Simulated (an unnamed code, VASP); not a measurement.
**SnO: VASP beside the unnamed code**

```
Sn O
1.0
     3.16408   -0.13393    0.00000
    -0.22895    5.40884    0.00000
     0.00000    0.00000    3.90708
Sn O
2 2
Direct
  0.00000 0.23449 0.52734
  0.50000 0.76551 0.02734
  0.00000 0.88340 0.72266
  0.50000 0.11660 0.22266
```

Change from the starting cell: engineering shear strain xy -0.0800, equal normal strain along x and y -0.0550.

Alike in both runs: task single point; functional PBE; dispersion D3(BJ); k mesh 8 × 6 × 8; occupations gaussian, width 0.05 eV; no spin polarisation.

|  | VASP | unnamed code |
| --- | --- | --- |
| version | VASP 6.6.1 | unnamed code |
| potentials or method | VASP PAW PBE potentials, release 64 (Sn_d, O) | scalar-relativistic, plane waves, PAW |
| plane-wave cutoff (eV) | 520 | 520 |
| valence electrons in the cell | 40 | 40 |

The unnamed code gave:

* gap on the k mesh at the Fermi level (eV): 1.13
* least direct gap on the mesh (eV): 1.37
* pressure (GPa): 13.8
* traceless stress, the component that is largest in VASP (GPa): -2.83
* rms of the force components (eV/Å): 0.945

Q: Estimate VASP's values.

A: gap on the k mesh at the Fermi level (eV): 1.12; least direct gap on the mesh (eV): 1.36; pressure (GPa): 14.2; traceless stress, the component that is largest in VASP (GPa): -2.91; rms of the force components (eV/Å): 0.995.

Atom by atom the forces differ by 0.051 eV/Å (rms over components).

Cost of the runs:

- unnamed code: 61 s of wall time on 1 thread of an Arm Neoverse N1, started by `dft run input.yaml --threads 1 --pin off --max-ram 2048MiB --backend cpu --events-out ev --progress --plain --runs-dir out`.

Each time is that of a single run on a host shared with other jobs, which can slow it. A run may also have computed things that aren't shown. The unnamed code was a development build. These times show the scale of the cost.
